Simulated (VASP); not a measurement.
# Ir (Fd-3m) in VASP: further runs

Ir is run at these levels: PBE; tasks: single point.

Program: VASP 6.6.1. These are calculated values, not measurements. Logs are shortened: lines on timing, memory, paths and dates and some standing lists are left out, and cuts for length are marked.

### Step 1. The cell of the first run

It takes space group Fd-3m (No. 227, cubic). The conventional cell has a = 5.567 Å, b = 5.567 Å, c = 5.567 Å, α = 90.00°, β = 90.00°, γ = 90.00°. Within 3.2 Å of Ir (site symmetry -43m) lie 4 Ir at 2.41 Å.

This isn't the form of Ir at room conditions, which is fcc.

### Step 2. Single point, PBE

The input, INCAR:

```
SYSTEM = Ir
PREC = Accurate
ENCUT = 500
EDIFF = 1E-6
ISMEAR = -1
SIGMA = 0.05
LREAL = .FALSE.
LASPH = .TRUE.
NELM = 120
ALGO = Normal
ISIF = 2
LWAVE = .FALSE.
LCHARG = .FALSE.
GGA = PE
NBANDS = 16
GGA_COMPAT = .FALSE.
```

The input, KPOINTS:

```
Automatic mesh
0
G
  14 14 14
  0 0 0
```

The input, POSCAR:

```
Ir
1.0
    0.0000000000      2.7836296924      2.7836296924
    2.7836296924      0.0000000000      2.7836296924
    2.7836296924      2.7836296924      0.0000000000
Ir
2
Direct
    1.0000000000      1.0000000000      1.0000000000
    0.2500000000      0.2500000000      0.2500000000
```

Potentials or basis: VASP PAW PBE potentials, release 64 (Ir).

Run with:

```bash
> cat potpaw_PBE.64/Ir/POTCAR > POTCAR
> mpirun -np 1 vasp_std > vasp.out
```

OUTCAR:

```text
SYSTEM = Ir
   PREC = Accurate
   ENCUT = 500
   EDIFF = 1E-6
   ISMEAR = -1
   LREAL = .FALSE.
   LASPH = .TRUE.
   NELM = 120
   ISIF = 2
   GGA = PE

 ion  position               nearest neighbor table
   1  0.000  0.000  0.000-   2 2.41   2 2.41   2 2.41   2 2.41
   2  0.250  0.250  0.250-   1 2.41   1 2.41   1 2.41   1 2.41

  LATTYP: Found a face centered cubic cell.
 ALAT       =     5.5672593848

  Lattice vectors:

 A1 = (   0.0000000000,   2.7836296924,   2.7836296924)
 A2 = (   2.7836296924,   0.0000000000,   2.7836296924)
 A3 = (   2.7836296924,   2.7836296924,   0.0000000000)

Analysis of symmetry for initial positions (statically):
=====================================================================
 Subroutine PRICEL returns:
 Original cell was already a primitive cell.

 Routine SETGRP: Setting up the symmetry group for a
 face centered cubic supercell.

 Subroutine GETGRP returns: Found 48 space group operations
 (whereof 24 operations were pure point group operations)
 out of a pool of 48 trial point group operations.

The static configuration has the point symmetry T_d .
 The point group associated with its full space group is O_h .

Analysis of symmetry for dynamics (positions and initial velocities):
=====================================================================
 Subroutine PRICEL returns:
 Original cell was already a primitive cell.

 Routine SETGRP: Setting up the symmetry group for a
 face centered cubic supercell.

 Subroutine GETGRP returns: Found 48 space group operations
 (whereof 24 operations were pure point group operations)
 out of a pool of 48 trial point group operations.

The dynamic configuration has the point symmetry T_d .
 The point group associated with its full space group is O_h .

 Subroutine INISYM returns: Found 48 space group operations
 (whereof 24 operations are pure point group operations),
 and found     1 'primitive' translations

----------------------------------------------------------------------------------------

                                     Primitive cell

  volume of cell :      43.1384

  direct lattice vectors                    reciprocal lattice vectors
     0.000000000  2.783629692  2.783629692    -0.179621593  0.179621593  0.179621593
     2.783629692  0.000000000  2.783629692     0.179621593 -0.179621593  0.179621593
     2.783629692  2.783629692  0.000000000     0.179621593  0.179621593 -0.179621593

  length of vectors
     3.936646864  3.936646864  3.936646864     0.311113725  0.311113725  0.311113725

  position of ions in fractional coordinates (direct lattice)
     0.000000000  0.000000000  0.000000000
     0.250000000  0.250000000  0.250000000

  ion indices of the primitive-cell ions
   primitive index   ion index
                 1           1
                 2           2

----------------------------------------------------------------------------------------

 KPOINTS: Automatic mesh

Automatic generation of k-mesh.
 Grid dimensions read from file:
 generate k-points for:   14   14   14

 Generating k-lattice:

  Cartesian coordinates                     Fractional coordinates (reciprocal lattice)
    -0.012830114  0.012830114  0.012830114     0.071428571  0.000000000  0.000000000
     0.012830114 -0.012830114  0.012830114     0.000000000  0.071428571  0.000000000
     0.012830114  0.012830114 -0.012830114     0.000000000  0.000000000  0.071428571

  Length of vectors
     0.022222409  0.022222409  0.022222409

  Shift w.r.t. Gamma in fractional coordinates (k-lattice)
     0.000000000  0.000000000  0.000000000

 Subroutine IBZKPT returns following result:
 ===========================================

 Found    104 irreducible k-points:

 Following reciprocal coordinates:
            Coordinates               Weight
  0.000000  0.000000  0.000000      1.000000
  0.071429  0.000000  0.000000      8.000000
  0.142857  0.000000  0.000000      8.000000
  0.214286  0.000000  0.000000      8.000000
  0.285714  0.000000  0.000000      8.000000
  0.357143  0.000000  0.000000      8.000000
[... 16 lines left out ...]
  0.214286  0.142857  0.000000     24.000000
  0.285714  0.142857  0.000000     24.000000
 [... further k-points ...]
   k-points           NKPTS =    104   k-points in BZ     NKDIM =    104   number of bands    NBANDS=     16
   number of dos      NEDOS =    301   number of ions     NIONS =      2
   total plane-waves  NPLWV =  27000
   dimension x,y,z NGX =    30 NGY =   30 NGZ =   30
   dimension x,y,z NGXF=    60 NGYF=   60 NGZF=   60
   ions per type =               2
   NGX,Y,Z   is equivalent  to a cutoff of  12.67, 12.67, 12.67 a.u.
   NGXF,Y,Z  is equivalent  to a cutoff of  25.34, 25.34, 25.34 a.u.
 SYSTEM =  Ir
   PREC   = accura    normal or accurate (medium, high low for compatibility)
   ISTART =      0    job   : 0-new  1-cont  2-samecut
   ICHARG =      2    charge: 1-file 2-atom 10-const
   ISPIN  =      1    spin polarized calculation?
   LNONCOLLINEAR =      F non collinear calculations
   LSORBIT =      F    spin-orbit coupling
   LASPH  =      T    aspherical Exc in radial PAW
   ENCUT  =  500.0 eV  36.75 Ry    6.06 a.u.   7.18  7.18  7.18*2*pi/ulx,y,z
   NELM   =    120;   NELMIN=  2; NELMDL= -5     # of ELM steps
   EDIFF  = 0.1E-05   stopping-criterion for ELM
   LREAL  =      F    real-space projection
   EDIFFG = 0.1E-04   stopping-criterion for IOM
   NSW    =      0    number of steps for IOM
   IBRION =     -1    ionic relax: 0-MD 1-quasi-New 2-CG
   NFREE  =      0    steps in history (QN), initial steepest desc. (CG)
   ISIF   =      2    stress and relaxation
   ISYM   =      2    0-nonsym 1-usesym 2-fastsym
   POTIM  = 0.5000    time-step for ionic-motion
   TEBEG  =    0.0;   TEEND  =   0.0 temperature during run
   PSTRESS=    0.0 pullay stress
   NELECT =      18.0000    total number of electrons
   NUPDOWN=      -1.0000    fix difference up-down
   EMIN   =  10.00;   EMAX   =-10.00  energy-range for DOS
   EFERMI =   0.00;   METHOD = LEGACY
   ISMEAR =    -1;   SIGMA  =   0.05  broadening in eV -4-tet -1-fermi 0-gaus
   EFERMI_NEDOS =   21; number of points for ismear=-14 and -15
   IALGO  =     38    algorithm
   IMIX   =      4    mixing-type and parameters
     AMIX     =   0.40;   BMIX     =  1.00
     AMIX_MAG =   1.60;   BMIX_MAG =  1.00
  volume/ion in A,a.u.               =      21.57       145.56
  Fermi-wavevector in a.u.,A,eV,Ry     =   1.223332  2.311762 20.361667  1.496540
  Thomas-Fermi vector in A             =   2.358446
   LORBIT       =      0    0 simple, 1 ext, 2 COOP (PROOUT), +10 PAW based schemes
   GGA     = PE    functional components
   LHFCALC =     F    Hartree Fock is set to
   AEXX    =    0.0000 exact exchange contribution
   IVDW    =     0    specifies the selected vdW correction
   LEPSILON=     F    determine dielectric tensor
   LRPA    =     F    only Hartree local field effects (RPA)
 non-spin polarized calculation
  energy-cutoff  :      500.00
  volume of cell :       43.14
 maximum number of plane-waves:      1113
 NGX is ok and might be reduce to    30

 number of electron      17.9999998 magnetization

 Free energy of the ion-electron system (eV)
  ---------------------------------------------------
  ext. energy  EPLUGINS =         0.00000000
  ---------------------------------------------------
  free energy    TOTEN  =       -15.71280626 eV

  energy without entropy =      -15.69359342  energy(sigma->0) =      -15.70319984

 E-fermi :   5.1823     XC(G=0): -11.1646

 val. band max:        5.1756553409   @ k =   0.2143   0.2143   0.0000
 cond. band min:       5.1930615801   @ k =   0.5000   0.3571   0.0714
 fundamental gap:      0.0174062393
 Fermi energy:         5.1822778709

 k-point     1 :       0.0000    0.0000    0.0000
  band No.  band energies     occupation
      1      -2.7820      2.00000
      2       0.1522      2.00000
      3       0.1522      2.00000
      4       0.5371      2.00000
      5       0.5371      2.00000
      6       0.5371      2.00000
[... 8 lines left out ...]
     15      17.6347      0.00000
     16      17.6347      0.00000

 k-point     2 :       0.0714    0.0000    0.0000
  band No.  band energies     occupation
      1      -2.6939      2.00000
      2       0.0797      2.00000
      3       0.0797      2.00000
      4       0.5268      2.00000
      5       0.6428      2.00000
      6       0.6428      2.00000
[... 8 lines left out ...]
     15      17.3063      0.00000
     16      17.3063      0.00000

 k-point     3 :       0.1429    0.0000    0.0000
  band No.  band energies     occupation
      1      -2.4378      2.00000
      2      -0.0201      2.00000
      3      -0.0201      2.00000
      4       0.4994      2.00000
      5       0.8246      2.00000
      6       0.8246      2.00000
[... 8 lines left out ...]
     15      16.5420      0.00000
     16      17.4225      0.00000

 k-point     4 :       0.2143    0.0000    0.0000
  band No.  band energies     occupation
      1      -2.0425      2.00000
      2      -0.0673      2.00000
      3      -0.0673      2.00000
      4       0.4623      2.00000
      5       0.9545      2.00000
      6       0.9545      2.00000
[... 8 lines left out ...]
     15      15.7135      0.00000
     16      18.0372      0.00000
[... 324 lines left out ...]
 k-point    22 :       0.1429    0.1429    0.0000
  band No.  band energies     occupation
      1      -2.3148      2.00000
      2      -0.3233      2.00000
      3       0.3863      2.00000
      4       0.5210      2.00000
      5       0.5210      2.00000
      6       1.1125      2.00000
[... 8 lines left out ...]
     15      15.9973      0.00000
     16      16.0707      0.00000

 k-point    23 :       0.2143    0.1429    0.0000
  band No.  band energies     occupation
      1      -2.0102      2.00000
      2      -0.4241      2.00000
      3       0.3818      2.00000
      4       0.4897      2.00000
      5       0.6357      2.00000
      6       1.2927      2.00000
[... 8 lines left out ...]
     15      15.3649      0.00000
     16      16.4130      0.00000

 k-point    24 :       0.2857    0.1429    0.0000
  band No.  band energies     occupation
      1      -1.5866      2.00000
      2      -0.4605      2.00000
      3       0.3672      2.00000
      4       0.4165      2.00000
      5       0.7362      2.00000
      6       1.4139      2.00000
[... 8 lines left out ...]
     15      15.1466      0.00000
     16      17.2613      0.00000

 [... further k-points ...]

------------------------ aborting loop because EDIFF is reached ----------------------------------------

  FORCE on cell =-STRESS in cart. coord.  units (eV):
  Direction    XX          YY          ZZ          XY          YZ          ZX
  --------------------------------------------------------------------------------------
  -------------------------------------------------------------------------------------
  Total       -0.1000609     -0.1000609     -0.1000609      0.0000000      0.0000000      0.0000000
  in kB       -3.7162981     -3.7162981     -3.7162981      0.0000000      0.0000000      0.0000000
  external PRESSURE =      -3.7162981 kB  Pullay stress =       0.0000000 kB

 VOLUME and BASIS-vectors are now :
 -----------------------------------------------------------------------------
  energy-cutoff  :      500.00
  volume of cell :       43.14
      direct lattice vectors                 reciprocal lattice vectors
     0.000000000  2.783629692  2.783629692    -0.179621593  0.179621593  0.179621593
     2.783629692  0.000000000  2.783629692     0.179621593 -0.179621593  0.179621593
     2.783629692  2.783629692  0.000000000     0.179621593  0.179621593 -0.179621593

 POSITION                                       TOTAL-FORCE (eV/Angst)
 -----------------------------------------------------------------------------------
      0.00000      0.00000      0.00000        -0.000000     -0.000000     -0.000000
      1.39181      1.39181      1.39181         0.000000      0.000000      0.000000
 -----------------------------------------------------------------------------------
    total drift:                                0.000000     -0.000000      0.000000

  FREE ENERGIE OF THE ION-ELECTRON SYSTEM (eV)
  ---------------------------------------------------
  free  energy   TOTEN  =       -15.7128062554 eV

  energy  without entropy=      -15.6935934211  energy(sigma->0) =      -15.70319984
```

Wall time 64 s (1 thread of Intel Xeon 8481C, shared host); peak memory 0.21 GiB.

Results:

```
Free energy            : -15.7128 eV
Pressure               : -0.4 GPa
Band gap on the k mesh : zero (bands 9 and 10 overlap by 1.54 eV)
```

Caveat: spin-orbit coupling is left out, which moves the levels of the heavy elements.

### Step 3. Single point, PBE

The input, INCAR:

```
PREC     = Accurate       # precision mode
ENCUT    = 500            # plane-wave cutoff, eV
EDIFF    = 1E-6           # SCF threshold, eV
ISMEAR   = -1             # smearing method
SIGMA    = 0.05           # smearing width, eV
LREAL    = False          # projectors in reciprocal space
LASPH    = True           # aspherical terms in the spheres
NELM     = 120            # most SCF steps
ALGO     = Normal         # electronic algorithm
ISIF     = 2              # what is computed and relaxed
LWAVE    = False          # write WAVECAR
LCHARG   = True           # write CHGCAR
GGA      = PE             # functional
LELF     = True           # ELF
LVHAR    = True         
NBANDS   = 16             # bands
GGA_COMPAT= False
```

The input, KPOINTS:

```
Automatic mesh
0
Gamma
  14 14 14
```

POSCAR is that of step 2.

Potentials or basis: VASP PAW PBE potentials, release 64 (Ir).

Run with:

```bash
> cat potpaw_PBE.64/Ir/POTCAR > POTCAR
> mpirun -np 1 vasp_std > vasp.out
```

OUTCAR:

```text
PREC = Accurate
   ENCUT = 500
   EDIFF = 1E-6
   ISMEAR = -1
   LREAL = False
   LASPH = True
   NELM = 120
   ISIF = 2
   GGA = PE

 ion  position               nearest neighbor table
   1  0.000  0.000  0.000-   2 2.41   2 2.41   2 2.41   2 2.41
   2  0.250  0.250  0.250-   1 2.41   1 2.41   1 2.41   1 2.41

  LATTYP: Found a face centered cubic cell.
 ALAT       =     5.5672593848

  Lattice vectors:

 A1 = (   0.0000000000,   2.7836296924,   2.7836296924)
 A2 = (   2.7836296924,   0.0000000000,   2.7836296924)
 A3 = (   2.7836296924,   2.7836296924,   0.0000000000)

Analysis of symmetry for initial positions (statically):
=====================================================================
 Subroutine PRICEL returns:
 Original cell was already a primitive cell.

 Routine SETGRP: Setting up the symmetry group for a
 face centered cubic supercell.

 Subroutine GETGRP returns: Found 48 space group operations
 (whereof 24 operations were pure point group operations)
 out of a pool of 48 trial point group operations.

The static configuration has the point symmetry T_d .
[... 162 lines left out ...]

 E-fermi :   5.1823     XC(G=0): -11.1646

 val. band max:        5.1756553409   @ k =   0.2143   0.2143   0.0000
 cond. band min:       5.1930615801   @ k =   0.5000   0.3571   0.0714
 fundamental gap:      0.0174062393
 Fermi energy:         5.1822778709

 k-point     1 :       0.0000    0.0000    0.0000
  band No.  band energies     occupation
      1      -2.7820      2.00000
      2       0.1522      2.00000
      3       0.1522      2.00000
      4       0.5371      2.00000
      5       0.5371      2.00000
      6       0.5371      2.00000
[... 433 lines left out ...]
      3       0.3672      2.00000
      4       0.4165      2.00000
      5       0.7362      2.00000
      6       1.4139      2.00000
[... 8 lines left out ...]
     15      15.1466      0.00000
     16      17.2613      0.00000

 [... further k-points ...]

------------------------ aborting loop because EDIFF is reached ----------------------------------------

  FORCE on cell =-STRESS in cart. coord.  units (eV):
  Direction    XX          YY          ZZ          XY          YZ          ZX
  --------------------------------------------------------------------------------------
  -------------------------------------------------------------------------------------
  Total       -0.1000609     -0.1000609     -0.1000609      0.0000000      0.0000000      0.0000000
  in kB       -3.7162981     -3.7162981     -3.7162981      0.0000000      0.0000000      0.0000000
  external PRESSURE =      -3.7162981 kB  Pullay stress =       0.0000000 kB

 VOLUME and BASIS-vectors are now :
 -----------------------------------------------------------------------------
  energy-cutoff  :      500.00
  volume of cell :       43.14
      direct lattice vectors                 reciprocal lattice vectors
     0.000000000  2.783629692  2.783629692    -0.179621593  0.179621593  0.179621593
     2.783629692  0.000000000  2.783629692     0.179621593 -0.179621593  0.179621593
     2.783629692  2.783629692  0.000000000     0.179621593  0.179621593 -0.179621593

 POSITION                                       TOTAL-FORCE (eV/Angst)
 -----------------------------------------------------------------------------------
      0.00000      0.00000      0.00000        -0.000000     -0.000000     -0.000000
      1.39181      1.39181      1.39181         0.000000      0.000000      0.000000
 -----------------------------------------------------------------------------------
    total drift:                                0.000000     -0.000000      0.000000

  FREE ENERGIE OF THE ION-ELECTRON SYSTEM (eV)
  ---------------------------------------------------
  free  energy   TOTEN  =       -15.7128062554 eV

  energy  without entropy=      -15.6935934211  energy(sigma->0) =      -15.70319984
```

OSZICAR:

```text
N       E                     dE             d eps       ncg     rms          rms(c)
DAV:   1     0.137019557544E+03    0.13702E+03   -0.77150E+03  3336   0.101E+03
DAV:   2    -0.121904955487E+02   -0.14921E+03   -0.13137E+03  3336   0.281E+02
DAV:   3    -0.166266436461E+02   -0.44361E+01   -0.43785E+01  4416   0.570E+01
DAV:   4    -0.166721497329E+02   -0.45506E-01   -0.45499E-01  3656   0.544E+00
DAV:   5    -0.166733657701E+02   -0.12160E-02   -0.12160E-02  4632   0.896E-01    0.143E+01
DAV:   6    -0.158306649620E+02    0.84270E+00   -0.15682E+00  4488   0.142E+01    0.554E+00
DAV:   7    -0.157292087715E+02    0.10146E+00   -0.19220E-01  4744   0.433E+00    0.207E+00
DAV:   8    -0.157129628783E+02    0.16246E-01   -0.19297E-02  3776   0.111E+00    0.246E-01
DAV:   9    -0.157127639475E+02    0.19893E-03   -0.69616E-04  3976   0.213E-01    0.358E-02
DAV:  10    -0.157128076080E+02   -0.43661E-04   -0.44151E-05  4336   0.513E-02    0.656E-03
DAV:  11    -0.157128065097E+02    0.10983E-05   -0.29964E-06  4152   0.178E-02    0.191E-03
DAV:  12    -0.157128062554E+02    0.25421E-06   -0.15611E-07  2224   0.307E-03
   1 F= -.15712806E+02 E0= -.15703200E+02  d E =-.192128E-01
```

stdout:

```text
POSCAR found type information on POSCAR Ir
 POSCAR found :  1 types and       2 ions
 scaLAPACK will be used
 LDA part: xc-table for (Slater+PW92), standard interpolation
 POSCAR, INCAR and KPOINTS ok, starting setup
 FFT: planning ... GRIDC
 FFT: planning ... GRID_SOFT
 FFT: planning ... GRID
 WAVECAR not read
 entering main loop
```

Run time: 82 s. Hardware: 1 thread of Intel Xeon (Emerald Rapids), shared host; peak memory 0.21 GiB.

What came out:

```
Free energy            : -15.7128 eV
Pressure               : -0.4 GPa
Band gap on the k mesh : zero (bands 9 and 10 overlap by 1.54 eV)
```

Caveat: spin-orbit coupling is left out, which moves the levels of the heavy elements.
